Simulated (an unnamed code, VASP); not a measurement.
**Hf3TiN4: VASP beside the unnamed code**

```
Hf Ti N
1.0
     4.44510    0.00000    0.00000
     0.00000    4.44510    0.00000
     0.00000    0.00000    4.44510
Hf Ti N
3 1 4
Direct
  0.50000 0.00000 0.00000
  0.00000 0.00000 0.50000
  0.00000 0.50000 0.00000
  0.50000 0.50000 0.50000
  0.00000 0.50000 0.50000
  0.50000 0.50000 0.00000
  0.00000 0.00000 0.00000
  0.50000 0.00000 0.50000
```

Alike in both runs: task single point; functional PBE; k mesh 8 × 8 × 8; occupations gaussian, width 0.1 eV; no spin polarisation.

```csv
,VASP,unnamed code
version,VASP 6.6.1,unnamed code
potentials or method,"VASP PAW PBE potentials, release 64 (Hf_pv, Ti_sv, N)","scalar-relativistic, plane waves, PAW"
plane-wave cutoff (eV),520,420
valence electrons in the cell,62,110
```

The unnamed code gave:

```
gap on the k mesh at the Fermi level (eV) : none
pressure (GPa)                            : 8.5
```

Task: Which values does VASP return?

Result: gap on the k mesh at the Fermi level (eV): none; pressure (GPa): 6.6.

A gap of «none» marks a metal or a gap that the smearing closes. VASP's potentials hold 62 valence electrons a cell and the unnamed code's 110, so a difference there can come from the potentials and not from the codes.

Spin-orbit coupling is off throughout.

How long it took:

|  | VASP | unnamed code |
| --- | --- | --- |
| wall time | not given | 4.2 s |
| run on | 1 core | 4 threads |
| processor | Intel Xeon Platinum 8124M (Skylake/Cascade Lake) | Arm Neoverse V1 |
| launch command | `mpirun -np 1 vasp_std > vasp.out` | `dft run input.yaml --threads 4 --pin off --max-ram 8192MiB --backend cpu --events-out ev --progress --plain --runs-dir out` |

Each run was timed once on a host shared with other jobs, which can slow it. A run may also have computed things that aren't shown. The unnamed code was a development build. These times show the scale of the cost.
